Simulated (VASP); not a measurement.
Set up this calculation in VASP 6.6.1, as the native input.

- Task: single point
- Functional: PBE
- Potentials or basis: VASP PAW PBE potentials, release 64 (Hf_pv, Cl)
- Cutoff: 500 eV
- k mesh: 3 × 3 × 3
- Occupations: gaussian, width 0.2 eV
- Spin: no spin polarisation
- Dipole correction: no
- Further INCAR settings: ALGO = Normal; EDIFF = 1e-06; NBANDS = 36

The structure of Hf2Cl5 lies in POSCAR:

```
Hf2Cl5
1.0
    6.2878485108      0.0000000000      0.0000000000
    0.0000000000      6.2878485108      0.0000000000
    0.0000000000      0.0000000000      5.3052445374
Hf Cl
2 5
Direct
    0.5000000000      0.0000000000      0.2794111127
    0.0000000000      0.5000000000      0.2794111127
    0.2578607346      0.2578607346      0.4832652496
    0.7421392654      0.7421392654      0.4832652496
    0.7421392654      0.2578607346      0.4832652496
    0.2578607346      0.7421392654      0.4832652496
    0.0000000000      0.0000000000      1.0211403061
```

The cell was generated, and may not be a known phase.

These files were run (other wordings do the same):

INCAR

```
SYSTEM = Hf2Cl5
PREC = Accurate ; ENCUT = 500
EDIFF = 1E-6 ; ISMEAR = 0
SIGMA = 0.2 ; LREAL = .FALSE.
LASPH = .TRUE. ; NELM = 120
ALGO = Normal ; ISIF = 2
LWAVE = .FALSE. ; LCHARG = .FALSE.
GGA = PE ; NBANDS = 36
GGA_COMPAT = .FALSE.
```

KPOINTS

```
Automatic mesh
0
G
  3 3 3
  0 0 0
```

Potentials or basis: VASP PAW PBE potentials, release 64 (Hf_pv, Cl).

Launch:

```console
$ cat potpaw_PBE.64/Hf_pv/POTCAR potpaw_PBE.64/Cl/POTCAR > POTCAR
$ mpirun -np 1 vasp_std > vasp.out
```

It gave:

```
Pressure               : 0.0 GPa
Largest force          : 0.081 eV/Å
Band gap on the k mesh : zero (an odd number of electrons rules out a gap without spin polarisation)
```

Caveat: the k points lie up to 0.39 Å⁻¹ apart, too coarse for converged energies and pressures of a metal; spin-orbit coupling is left out, which moves the levels of the heavy elements; this functional lacks dispersion, which binds layers or chains, so the pressure and a relaxed spacing across them are unreliable; an odd number of electrons without spin polarisation forces a metal; a magnetic or distorted state may lie lower.

Run time: 31 s on 1 thread of Intel Xeon 8481C (shared host), peak memory 0.29 GiB.
